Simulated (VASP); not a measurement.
A run of VASP 6.6.1 is set up as follows.

File INCAR:

```
SYSTEM = HfS2
  PREC = Accurate
  ENCUT = 400
  EDIFF = 1E-6
  ISMEAR = 0
  SIGMA = 0.02
  LREAL = .FALSE.
  LASPH = .TRUE.
  NELM = 120
  ALGO = Normal
  ISIF = 2
  LWAVE = .FALSE.
  LCHARG = .FALSE.
  LDIPOL = .TRUE.
  IDIPOL = 3
  DIPOL = 0.5 0.5 0.500
  GGA = PE
  IVDW = 12
  NBANDS = 18
  GGA_COMPAT = .FALSE.
  NELMDL = -8
```

File KPOINTS:

```
regular mesh
0
G
  9 9 1
  0 0 0
```

Contents of POSCAR:

```
HfS2
1.0
    3.8360000000      0.0000000000      0.0000000000
   -1.9180000000      3.3220734489      0.0000000000
    0.0000000000      0.0000000000     32.0000000000
Hf S
1 2
Direct
    0.0000000000      0.0000000000      0.5000000000
    0.3333333333      0.6666666667      0.5454843750
    0.6666666667      0.3333333333      0.4545156250
```

Potentials or basis: VASP PAW PBE potentials, release 64 (Hf_pv, S).

Run with:

```bash
$ cat potpaw_PBE.64/Hf_pv/POTCAR potpaw_PBE.64/S/POTCAR > POTCAR
$ mpirun -np 1 vasp_std > vasp.out
```

Task: What does it give for the dispersion energy per atom?

Result: -0.200 eV.

Task: Estimate the largest force.

Result: 1.023 eV/Å.

Task: What does it give for the band gap on the k mesh?

Result: 1.59 eV (least direct gap 2.10 eV).

Forces in eV/Å, atoms in the order of the input:
```
Hf   0.000  0.000  0.000
S    0.000  0.000 -1.023
S    0.000  0.000  1.023
```

Caveat: spin-orbit coupling is left out, which moves the levels of the heavy elements.

The PBE+D3(BJ) single point behind this (3 atoms in its input) took 1.8 min of wall time on one MPI rank of Intel Xeon Platinum 8375C (Ice Lake). The host was shared with other jobs, which can slow a run.
